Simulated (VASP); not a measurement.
# Cd (R-3m) in VASP: further runs

The runs below take Cd through single point, relaxation of cell and atoms, with r2SCAN.

Program: VASP 6.6.1. These are calculated values, not measurements. Logs are shortened: lines on timing, memory, paths and dates and some standing lists are left out, and cuts for length are marked.

**1. The cell of the first run**

The structure is trigonal, space group R-3m (No. 166). Conventional cell: a = 7.449 Å, b = 7.449 Å, c = 20.737 Å, α = 90.00°, β = 90.00°, γ = 120.00°. Cd (site symmetry m) has 6 Cd at 2.78 to 3.00 Å within 3.7 Å. Within 3.8 Å of Cd (site symmetry m) lie 7 Cd at 2.89 to 3.11 Å.

**2. Single point, r2SCAN**

POSCAR

```
Cd
1.0
    3.7242841843      2.1502164763      6.9122553191
   -3.7242841843      2.1502164763      6.9122553191
    0.0000000000     -4.3004329527      6.9122553191
Cd
12
Direct
    0.0981975464      0.4940535119      0.0981975464
    0.0981975464      0.0981975464      0.4940535119
    0.4940535119      0.0981975464      0.0981975464
    0.9018024536      0.5059464881      0.9018024536
    0.5059464881      0.9018024536      0.9018024536
    0.9018024536      0.9018024536      0.5059464881
    0.2421981664      0.6400664283      0.2421981664
    0.2421981664      0.2421981664      0.6400664283
    0.6400664283      0.2421981664      0.2421981664
    0.7578018336      0.3599335717      0.7578018336
    0.3599335717      0.7578018336      0.7578018336
    0.7578018336      0.7578018336      0.3599335717
```

INCAR.step1

```
SYSTEM = Cd
ALGO = Normal
EDIFF = 1E-4
ENCUT = 520
GGA = PE
ISMEAR = 0
LASPH = .TRUE.
LCHARG = .FALSE.
LREAL = .FALSE.
LUSENCCL = .FALSE.
LWAVE = .TRUE.
NBANDS = 84
NELM = 80
PREC = Accurate
SIGMA = 0.1
```

INCAR.step2

```
SYSTEM = Cd
ALGO = Normal
EDIFF = 1E-6
ENCUT = 520
ISIF = 2
ISMEAR = 0
ISTART = 1
LASPH = .TRUE.
LCHARG = .TRUE.
LELF = .TRUE.
LMIXTAU = .TRUE.
LREAL = .FALSE.
LUSENCCL = .FALSE.
LVHAR = .TRUE.
LWAVE = .FALSE.
METAGGA = R2SCAN
NBANDS = 84
NELM = 80
PREC = Accurate
SIGMA = 0.1
```

KPOINTS

```
k-points
0
G
  6 6 6
  0 0 0
```

Potentials or basis: VASP PAW PBE potentials, release 64 (Cd).

Run with:

```console
$ cat potpaw_PBE.64/Cd/POTCAR > POTCAR
$ cp INCAR.step1 INCAR
$ mpirun -np 1 vasp_std > vasp.out
$ cp INCAR.step2 INCAR
$ mpirun -np 1 vasp_std > vasp.out
```

OUTCAR:

```text
SYSTEM = Cd
   EDIFF = 1E-6
   ENCUT = 520
   ISIF = 2
   ISMEAR = 0
   ISTART = 1
   LASPH = .TRUE.
   LREAL = .FALSE.
   METAGGA = R2SCAN
   NELM = 80
   PREC = Accurate

 ion  position               nearest neighbor table
   1  0.098  0.494  0.098-   4 2.78  11 2.89  12 2.89   2 2.95   3 2.95   7 3.00
   2  0.098  0.098  0.494-   6 2.78  10 2.89  11 2.89   3 2.95   1 2.95   8 3.00
   3  0.494  0.098  0.098-   5 2.78  10 2.89  12 2.89   2 2.95   1 2.95   9 3.00
   4  0.902  0.506  0.902-   1 2.78   9 2.89   8 2.89   6 2.95   5 2.95  10 3.00
   5  0.506  0.902  0.902-   3 2.78   7 2.89   8 2.89   6 2.95   4 2.95  11 3.00
   6  0.902  0.902  0.506-   2 2.78   7 2.89   9 2.89   4 2.95   5 2.95  12 3.00
   7  0.242  0.640  0.242-   5 2.89   6 2.89   8 2.96   9 2.96   1 3.00  12 3.11  11 3.11
   8  0.242  0.242  0.640-   4 2.89   5 2.89   7 2.96   9 2.96   2 3.00  10 3.11  11 3.11
   9  0.640  0.242  0.242-   4 2.89   6 2.89   8 2.96   7 2.96   3 3.00  12 3.11  10 3.11
  10  0.758  0.360  0.758-   3 2.89   2 2.89  12 2.96  11 2.96   4 3.00   8 3.11   9 3.11
  11  0.360  0.758  0.758-   1 2.89   2 2.89  12 2.96  10 2.96   5 3.00   8 3.11   7 3.11
  12  0.758  0.758  0.360-   1 2.89   3 2.89  10 2.96  11 2.96   6 3.00   7 3.11   9 3.11

  LATTYP: Found a trigonal (rhomboedric) cell.
 ALAT       =     8.1408228808
 COS(alpha) =     0.5814194838

  Lattice vectors:

 A1 = (   3.7242841843,   2.1502164763,   6.9122553191)
 A2 = (  -3.7242841843,   2.1502164763,   6.9122553191)
 A3 = (   0.0000000000,  -4.3004329527,   6.9122553191)

Analysis of symmetry for initial positions (statically):
=====================================================================
 Subroutine PRICEL returns:
 Original cell was already a primitive cell.

 Routine SETGRP: Setting up the symmetry group for a
 trigonal (rhombohedral) supercell.

 Subroutine GETGRP returns: Found 12 space group operations
 (whereof 12 operations were pure point group operations)
 out of a pool of 12 trial point group operations.

The static configuration has the point symmetry D_3d.

Analysis of symmetry for dynamics (positions and initial velocities):
=====================================================================
 Subroutine PRICEL returns:
 Original cell was already a primitive cell.

 Routine SETGRP: Setting up the symmetry group for a
 trigonal (rhombohedral) supercell.

 Subroutine GETGRP returns: Found 12 space group operations
 (whereof 12 operations were pure point group operations)
 out of a pool of 12 trial point group operations.

The dynamic configuration has the point symmetry D_3d.

 Subroutine INISYM returns: Found 12 space group operations
 (whereof 12 operations are pure point group operations),
 and found     1 'primitive' translations

----------------------------------------------------------------------------------------

                                     Primitive cell

  volume of cell :     332.1208

  direct lattice vectors                    reciprocal lattice vectors
     3.724284184  2.150216476  6.912255319     0.134253987  0.077511575  0.048223527
    -3.724284184  2.150216476  6.912255319    -0.134253987  0.077511575  0.048223527
     0.000000000 -4.300432953  6.912255319     0.000000000 -0.155023151  0.048223527

  length of vectors
     8.140822881  8.140822881  8.140822881     0.162350503  0.162350503  0.162350503

  position of ions in fractional coordinates (direct lattice)
     0.098197546  0.494053512  0.098197546
     0.098197546  0.098197546  0.494053512
     0.494053512  0.098197546  0.098197546
     0.901802454  0.505946488  0.901802454
     0.505946488  0.901802454  0.901802454
     0.901802454  0.901802454  0.505946488
     0.242198166  0.640066428  0.242198166
     0.242198166  0.242198166  0.640066428
     0.640066428  0.242198166  0.242198166
     0.757801834  0.359933572  0.757801834
     0.359933572  0.757801834  0.757801834
     0.757801834  0.757801834  0.359933572

  ion indices of the primitive-cell ions
   primitive index   ion index
                 1           1
                 2           2
                 3           3
                 4           4
                 5           5
                 6           6
                 7           7
                 8           8
                 9           9
                10          10
                11          11
                12          12

----------------------------------------------------------------------------------------

 KPOINTS: k-points

Automatic generation of k-mesh.
 Grid dimensions read from file:
 generate k-points for:    6    6    6

 Generating k-lattice:

  Cartesian coordinates                     Fractional coordinates (reciprocal lattice)
     0.022375664  0.012918596  0.008037255     0.166666667  0.000000000  0.000000000
    -0.022375664  0.012918596  0.008037255     0.000000000  0.166666667  0.000000000
[... 38 lines left out ...]
   LNONCOLLINEAR =      F non collinear calculations
   LSORBIT =      F    spin-orbit coupling
   LASPH  =      T    aspherical Exc in radial PAW
   ENCUT  =  520.0 eV  38.22 Ry    6.18 a.u.  15.14 15.14 15.14*2*pi/ulx,y,z
   NELM   =     80;   NELMIN=  2; NELMDL=  0     # of ELM steps
   EDIFF  = 0.1E-05   stopping-criterion for ELM
   LREAL  =      F    real-space projection
   EDIFFG = 0.1E-04   stopping-criterion for IOM
   NSW    =      0    number of steps for IOM
   IBRION =     -1    ionic relax: 0-MD 1-quasi-New 2-CG
   NFREE  =      0    steps in history (QN), initial steepest desc. (CG)
   ISIF   =      2    stress and relaxation
   ISYM   =      2    0-nonsym 1-usesym 2-fastsym
   POTIM  = 0.5000    time-step for ionic-motion
   TEBEG  =    0.0;   TEEND  =   0.0 temperature during run
   PSTRESS=    0.0 pullay stress
   NELECT =     144.0000    total number of electrons
   NUPDOWN=      -1.0000    fix difference up-down
   EMIN   =  10.00;   EMAX   =-10.00  energy-range for DOS
   EFERMI =   0.00;   METHOD = LEGACY
   ISMEAR =     0;   SIGMA  =   0.10  broadening in eV -4-tet -1-fermi 0-gaus
   EFERMI_NEDOS =   21; number of points for ismear=-14 and -15
   IALGO  =     38    algorithm
   IMIX   =      4    mixing-type and parameters
     AMIX     =   0.40;   BMIX     =  1.00
     AMIX_MAG =   1.60;   BMIX_MAG =  1.00
  volume/ion in A,a.u.               =      27.68       186.77
  Fermi-wavevector in a.u.,A,eV,Ry     =   1.239073  2.341509 20.889060  1.535303
  Thomas-Fermi vector in A             =   2.373572
   LORBIT       =      0    0 simple, 1 ext, 2 COOP (PROOUT), +10 PAW based schemes
   METAGGA = R2SCAN    functional components
   LHFCALC =     F    Hartree Fock is set to
   AEXX    =    0.0000 exact exchange contribution
   IVDW    =     0    specifies the selected vdW correction
   LEPSILON=     F    determine dielectric tensor
   LRPA    =     F    only Hartree local field effects (RPA)
 non-spin polarized calculation
 Gauss-broadening in eV      SIGMA  =   0.10
  energy-cutoff  :      520.00
  volume of cell :      332.12
 maximum number of plane-waves:      8968
 NGX is ok and might be reduce to    64

 number of electron     144.0000004 magnetization

 Free energy of the ion-electron system (eV)
  ---------------------------------------------------
  ext. energy  EPLUGINS =         0.00000000
  ---------------------------------------------------
  free energy    TOTEN  =      -238.95302002 eV

  energy without entropy =     -238.92869352  energy(sigma->0) =     -238.94085677

 E-fermi :   1.1750     XC(G=0): -10.1824

 val. band max:        1.1317447259   @ k =  -0.1667   0.1667   0.0000
 cond. band min:       1.1758532389   @ k =  -0.3333   0.1667   0.1667
 fundamental gap:      0.0441085130
 Fermi energy:         1.1750168478

 k-point     1 :       0.0000    0.0000    0.0000
  band No.  band energies     occupation
      1      -8.7676      2.00000
      2      -8.7023      2.00000
      3      -8.6664      2.00000
      4      -8.6664      2.00000
      5      -8.6227      2.00000
      6      -8.5612      2.00000
[... 2077 lines left out ...]
     83       5.2996      0.00000
     84       5.4709      0.00000

 [... further k-points ...]

------------------------ aborting loop because EDIFF is reached ----------------------------------------

  FORCE on cell =-STRESS in cart. coord.  units (eV):
  Direction    XX          YY          ZZ          XY          YZ          ZX
  --------------------------------------------------------------------------------------
  -------------------------------------------------------------------------------------
  Total        0.4836855      0.4836855      0.5424599      0.0000000     -0.0000000      0.0000000
  in kB        2.3333381      2.3333381      2.6168704      0.0000000     -0.0000000      0.0000000
  external PRESSURE =       2.4278488 kB  Pullay stress =       0.0000000 kB

 VOLUME and BASIS-vectors are now :
 -----------------------------------------------------------------------------
  energy-cutoff  :      520.00
  volume of cell :      332.12
      direct lattice vectors                 reciprocal lattice vectors
     3.724284184  2.150216476  6.912255319     0.134253987  0.077511575  0.048223527
    -3.724284184  2.150216476  6.912255319    -0.134253987  0.077511575  0.048223527
     0.000000000 -4.300432953  6.912255319     0.000000000 -0.155023151  0.048223527

 POSITION                                       TOTAL-FORCE (eV/Angst)
 -----------------------------------------------------------------------------------
     -1.47428      0.85118      4.77256         0.002270     -0.001310     -0.002559
      0.00000     -1.70235      4.77256         0.000000      0.002621     -0.002559
      1.47428      0.85118      4.77256        -0.002270     -0.001310     -0.002559
      1.47428     -0.85118     15.96421        -0.002270      0.001310      0.002559
     -1.47428     -0.85118     15.96421         0.002270      0.001310      0.002559
      0.00000      1.70235     15.96421         0.000000     -0.002621      0.002559
     -1.48177      0.85550      7.77257        -0.002952      0.001705      0.007990
      0.00000     -1.71101      7.77257         0.000000     -0.003409      0.007990
      1.48177      0.85550      7.77257         0.002952      0.001705      0.007990
      1.48177     -0.85550     12.96419         0.002952     -0.001705     -0.007990
     -1.48177     -0.85550     12.96419        -0.002952     -0.001705     -0.007990
      0.00000      1.71101     12.96419         0.000000      0.003409     -0.007990
 -----------------------------------------------------------------------------------
    total drift:                               -0.000000      0.000000     -0.000000

  FREE ENERGIE OF THE ION-ELECTRON SYSTEM (eV)
  ---------------------------------------------------
  free  energy   TOTEN  =      -238.9530200228 eV

  energy  without entropy=     -238.9286935192  energy(sigma->0) =     -238.94085677
```

Run time: 9.4 min. Hardware: 1 × NVIDIA H100 80GB with 1 thread of AMD EPYC 7R13 (Zen 3), shared host; peak memory 1.9 GiB.

Results:

```yaml
Free_energy: -238.9530 eV
Pressure: 0.2 GPa
Largest_force: 0.009 eV/Å
Band_gap_on_the_k_mesh: zero (bands 72 and 73 overlap by 1.63 eV)
```

Forces on the atoms (eV/Å):
```
Cd   0.002 -0.001 -0.003
Cd   0.000  0.003 -0.003
Cd  -0.002 -0.001 -0.003
Cd  -0.002  0.001  0.003
Cd   0.002  0.001  0.003
Cd   0.000 -0.003  0.003
Cd  -0.003  0.002  0.008
Cd   0.000 -0.003  0.008
Cd   0.003  0.002  0.008
Cd   0.003 -0.002 -0.008
Cd  -0.003 -0.002 -0.008
Cd   0.000  0.003 -0.008
```

Levels at points of the mesh, in eV from the Fermi level:
| k point | band 70 | band 71 | band 72 | band 73 | band 74 | band 75 |
| --- | --- | --- | --- | --- | --- | --- |
| (0.00, 0.00, 0.00) | -1.90 | -1.25 | -1.20 | -1.20 | -0.77 | -0.29 |
| (0.50, 0.00, 0.00) | -0.57 | -0.37 | -0.21 | -0.12 | 1.00 | 1.96 |
| (0.50, 0.50, 0.00) | -0.38 | -0.16 | 0.03 | 0.10 | 0.17 | 0.22 |
| (0.50, 0.50, 0.50) | -1.25 | -1.04 | -0.77 | -0.77 | 0.42 | 0.97 |

Caveat: the PAW data sets were made with another functional, which shifts forces and pressure a little.

**3. Relaxation of cell and atoms, r2SCAN**

This run uses another cell than the first one, of 27.80 Å³/atom.

POSCAR

```
Cd
1.0
    3.7073147156      2.1404191490      7.0071172429
   -3.7073147156      2.1404191490      7.0071172429
    0.0000000000     -4.2808382980      7.0071172429
Cd
12
Direct
    0.0984745759      0.4923350441      0.0984745759
    0.0984745759      0.0984745759      0.4923350441
    0.4923350441      0.0984745759      0.0984745759
    0.9015254241      0.5076649559      0.9015254241
    0.5076649559      0.9015254241      0.9015254241
    0.9015254241      0.9015254241      0.5076649559
    0.2416126300      0.6388888928      0.2416126300
    0.2416126300      0.2416126300      0.6388888928
    0.6388888928      0.2416126300      0.2416126300
    0.7583873700      0.3611111072      0.7583873700
    0.3611111072      0.7583873700      0.7583873700
    0.7583873700      0.7583873700      0.3611111072
```

INCAR.step1

```
SYSTEM = Cd
PREC = Accurate
ENCUT = 600
ISMEAR = 0
SIGMA = 0.1
LREAL = .False.
LASPH = .True.
NELM = 60
GGA = PE
ALGO = Normal
EDIFF = 1E-4
LWAVE = .True.
LCHARG = .False.
LUSENCCL = .False.
```

INCAR.step2

```
SYSTEM = Cd
PREC = Accurate
ENCUT = 600
EDIFF = 1E-6
ISMEAR = 0
SIGMA = 0.1
LREAL = .False.
LASPH = .True.
NELM = 60
ALGO = Normal
ISIF = 3
LWAVE = .False.
LCHARG = .False.
METAGGA = R2SCAN
LMIXTAU = .True.
IBRION = 2
NSW = 100
EDIFFG = -0.01
ISTART = 1
LUSENCCL = .False.
```

KPOINTS

```
Automatic mesh
0
Gamma
  6 6 6
  0 0 0
```

Potentials or basis: VASP PAW PBE potentials, release 64 (Cd).

Run with:

```console
$ cat potpaw_PBE.64/Cd/POTCAR > POTCAR
$ cp INCAR.step1 INCAR
$ mpirun -np 1 vasp_std > vasp.out
$ cp INCAR.step2 INCAR
$ mpirun -np 1 vasp_std > vasp.out
```

Wall time 43 min (1 × NVIDIA H100 80GB with 1 thread of AMD EPYC 7R13 (Zen 3), shared host); peak memory 2.1 GiB.

Results (log left out):

```
Free energy                           : -238.9533 eV
Relaxed volume                        : 27.83 Å³/atom
Relaxed cell                          : a = 8.180 Å, b = 8.180 Å, c = 8.180 Å, α = 54.12°, β = 54.12°, γ = 54.12°
Space group after relaxing (to 0.1 Å) : R-3m (No. 166)
Energy gained by relaxing             : 0.8 meV/atom
Ionic steps                           : 11
Pressure after relaxing               : 0.0 GPa
Largest force after relaxing          : 0.007 eV/Å
Band gap on the k mesh                : zero (bands 72 and 73 overlap by 1.60 eV)
```

Forces on the atoms (eV/Å):
```
Cd   0.002 -0.001 -0.002
Cd   0.000  0.002 -0.002
Cd  -0.002 -0.001 -0.002
Cd  -0.002  0.001  0.002
Cd   0.002  0.001  0.002
Cd   0.000 -0.002  0.002
Cd   0.004 -0.002  0.005
Cd   0.000  0.004  0.005
Cd  -0.004 -0.002  0.005
Cd  -0.004  0.002 -0.005
Cd   0.004  0.002 -0.005
Cd   0.000 -0.004 -0.005
```

Step by step:
```csv
step,energy change (eV),largest force (eV/Å),pressure (GPa),volume (Å³)
1,0.0000,0.1152,0.06,333.62
2,-0.0070,0.0604,-0.02,334.15
3,-0.0089,0.0338,-0.08,334.65
4,-0.0089,0.0334,-0.08,334.62
5,-0.0089,0.0345,-0.06,334.53
6,-0.0089,0.0334,-0.07,334.60
7,-0.0095,0.0227,0.00,333.92
8,-0.0096,0.0149,0.05,333.44
9,-0.0098,0.0104,0.02,333.67
10,-0.0098,0.0101,0.00,333.90
11,-0.0099,0.0067,-0.01,333.90
```

Final structure:
```
Cd
1.0
     3.72118    2.14842    6.96095
    -3.72118    2.14842    6.96095
     0.00000   -4.29685    6.96095
Cd
12
Direct
  0.09757 0.49473 0.09757
  0.09757 0.09757 0.49473
  0.49473 0.09757 0.09757
  0.90243 0.50527 0.90243
  0.50527 0.90243 0.90243
  0.90243 0.90243 0.50527
  0.24134 0.63985 0.24134
  0.24134 0.24134 0.63985
  0.63985 0.24134 0.24134
  0.75866 0.36015 0.75866
  0.36015 0.75866 0.75866
  0.75866 0.75866 0.36015
```

Levels at points of the mesh, in eV from the Fermi level:
```
           k point  band 70  band 71  band 72  band 73  band 74  band 75
(0.00, 0.00, 0.00)    -1.91    -1.25    -1.17    -1.17    -0.77    -0.25
(0.50, 0.00, 0.00)    -0.56    -0.35    -0.21    -0.10     1.03     1.95
(0.50, 0.50, 0.00)    -0.39    -0.15     0.00     0.12     0.14     0.21
(0.50, 0.50, 0.50)    -1.26    -1.06    -0.78    -0.78     0.36     0.95
```

Caveat: the PAW data sets were made with another functional, which shifts forces and pressure a little.

**4. Single point, r2SCAN**

POSCAR

```
Cd
1.0
    1.6310557932      0.9416905012      2.3818895164
   -1.6310557932      0.9416905012      2.3818895164
    0.0000000000     -1.8833810025      2.3818895164
Cd
1
Direct
    0.5000000000      0.5000000000      0.5000000000
```

INCAR.step1

```
PREC = Accurate
ENCUT = 550
ISMEAR = 0
SIGMA = 0.1
LREAL = False
LASPH = True
NELM = 120
NBANDS = 12
GGA = PE
ALGO = Normal
EDIFF = 1E-5
LWAVE = True
LCHARG = False
GGA_COMPAT = False
```

INCAR.step2

```
PREC = Accurate
ENCUT = 550
EDIFF = 1E-6
ISMEAR = 0
SIGMA = 0.1
LREAL = False
LASPH = True
NELM = 120
ALGO = Normal
ISIF = 2
LWAVE = False
LCHARG = True
METAGGA = R2SCAN
LMIXTAU = True
LELF = True
LVHAR = True
NBANDS = 12
ISTART = 1
GGA_COMPAT = False
```

KPOINTS

```
regular mesh
0
Gamma
  21 21 21
```

Run with:

```console
$ cat potpaw_PBE.64/Cd/POTCAR > POTCAR
$ cp INCAR.step1 INCAR
$ mpirun -np 1 vasp_std > vasp.out
$ cp INCAR.step2 INCAR
$ mpirun -np 1 vasp_std > vasp.out
```

Wall time 7 min (1 thread of Intel Xeon (Emerald Rapids), shared host); peak memory 0.35 GiB.

Results (log left out):

| Item | Value |
| --- | --- |
| Free energy | -20.0805 eV |
| Pressure | 0.3 GPa |
| Band gap on the k mesh | zero (bands 6 and 7 overlap by 3.36 eV) |

Stress tensor (GPa, compression positive):
```
0.23 0.00 0.00
0.00 0.23 0.00
0.00 0.00 0.42
```

Levels at points of the mesh, in eV from the Fermi level:
```
           k point  band 2  band 3  band 4  band 5  band 6  band 7  band 8  band 9  band 10  band 11
(0.00, 0.00, 0.00)   -9.74   -9.39   -9.06   -9.06   -9.01   13.74   14.41   14.41    17.92    17.92
```

Caveat: the PAW data sets were made with another functional, which shifts forces and pressure a little.

**5. Overview**

| task | cell | k mesh | cutoff (eV) | gap on the mesh (eV) | pressure (GPa) | largest force (eV/Å) |
| --- | --- | --- | --- | --- | --- | --- |
| single point | a = 8.141 Å, angles 54.4°, 12 atoms, atomic positions A | 6 × 6 × 6 | 520 | none | 0.2 | 0.01 |
| relaxation of cell and atoms | relaxed from a = 8.211 Å, angles 53.7°, 12 atoms, atomic positions B | 6 × 6 × 6 | 600 | none | 0.0 | 0.01 |
| single point | a = 3.037 Å, angles 65.0°, 1 atom, atomic positions C | 21 × 21 × 21 | 550 | none | 0.3 | - |

Alike in all rows: level r2SCAN; potentials or basis VASP PAW PBE potentials, release 64 (Cd); no spin polarisation; smearing gaussian 0.1 eV.

Caveats: the PAW data sets were made with another functional, which shifts forces and pressure a little.

Absolute energies hang on the potentials; compare differences alone.

The gap in the log of VASP goes by the Fermi energy; the results here count the filled bands.